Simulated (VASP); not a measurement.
Here is a VASP 6.6.1 calculation.

INCAR

```
  PREC = Accurate
  ENCUT = 520
  EDIFF = 1E-6
  ISMEAR = -1
  SIGMA = 0.1
  LREAL = F
  LASPH = T
  NELM = 100
  ALGO = Normal
  ISIF = 2
  LWAVE = F
  LCHARG = F
  GGA = CA
  NBANDS = 26
```

KPOINTS

```
Automatic mesh
0
Gamma
  4 4 4
```

File POSCAR:

```
SbPd3
1.0
   -0.0252419302      3.0790246683      3.3498144861
    3.1608906586     -0.0028647587      3.3274373147
    3.1562028716      3.0519597098      0.0018230283
Sb Pd
1 3
Direct
    0.4995600000      0.4978600000      0.5025400000
    0.7479700000      0.7499100000      0.7455200000
    0.2459100000      0.2551300000      0.2491000000
    0.9976200000      0.0051100000      0.9980000000
```

Potentials or basis: VASP PAW LDA potentials, release 64 (Sb, Pd).

Command:

```sh
$ cat potpaw_LDA.64/Sb/POTCAR potpaw_LDA.64/Pd/POTCAR > POTCAR
$ mpirun -np 1 vasp_std > vasp.out
```

Q: Predict the pressure.

A: -6.3 GPa.

Q: Estimate the band gap on the k mesh.

A: Zero (an odd number of electrons rules out a gap without spin polarisation).

Q: Predict the largest force.

A: 0.147 eV/Å.

Stress tensor (GPa, compression positive):
```
-5.64  0.46  0.37
 0.46 -6.46 -0.54
 0.37 -0.54 -6.67
```

Caveat: the k points lie up to 0.43 Å⁻¹ apart, too coarse for converged energies and pressures of a metal; spin-orbit coupling is left out, which moves the levels of the heavy elements.

Run time: the LDA single point behind this (4 atoms in its input) needed 1.7 min of wall time on one MPI rank of AMD EPYC 7R43 (Zen 3). The host was shared with other jobs, which can slow a run.
